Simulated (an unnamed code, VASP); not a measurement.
## CoO in VASP and in the unnamed code

```
Co O
1.0
     1.42723    0.82401    2.33030
    -1.42723    0.82401    2.33030
     0.00000   -1.64802    2.33030
Co O
1 1
Direct
  0.00000 0.00000 0.00000
  0.50000 0.50000 0.50000
```

Alike in both runs: functional PBEsol; k mesh 18 × 18 × 18; occupations gaussian, width 0.1 eV; no spin polarisation.

The unnamed code relaxed the structure, and its values are those at the end. VASP's run is a single point on that final structure, the one shown.

|  | VASP | unnamed code |
| --- | --- | --- |
| version | VASP 6.6.1 | unnamed code |
| potentials or method | VASP PAW PBE potentials, release 64 (Co, O) | scalar-relativistic, plane waves, PAW |
| plane-wave cutoff (eV) | 520 | 420 |
| valence electrons in the cell | 15 | 23 |

The unnamed code gave:

```
gap on the k mesh at the Fermi level (eV) : none
pressure (GPa)                            : 0.0
```

Question: What did VASP give for the same quantities?

Answer: gap on the k mesh at the Fermi level (eV): none; pressure (GPa): 0.1.

VASP's potentials were made for PBE, not for PBEsol. A gap of «none» marks a metal or a gap that the smearing closes. VASP's potentials hold 15 valence electrons a cell and the unnamed code's 23, so a difference there can come from the potentials and not from the codes.

Time and hardware:

- unnamed code: 55 s of wall time on 1 thread of an Intel Xeon 6975P-C (Granite Rapids), started by `dft run input.yaml --threads 1 --pin off --max-ram 2560MiB --backend cpu --events-out ev --progress --plain --runs-dir out`.

Each run was timed once on a shared host, so it is rough. The unnamed code's time covers its whole relaxation, of 10 steps. The unnamed code was a development build. These times show the scale of the cost.
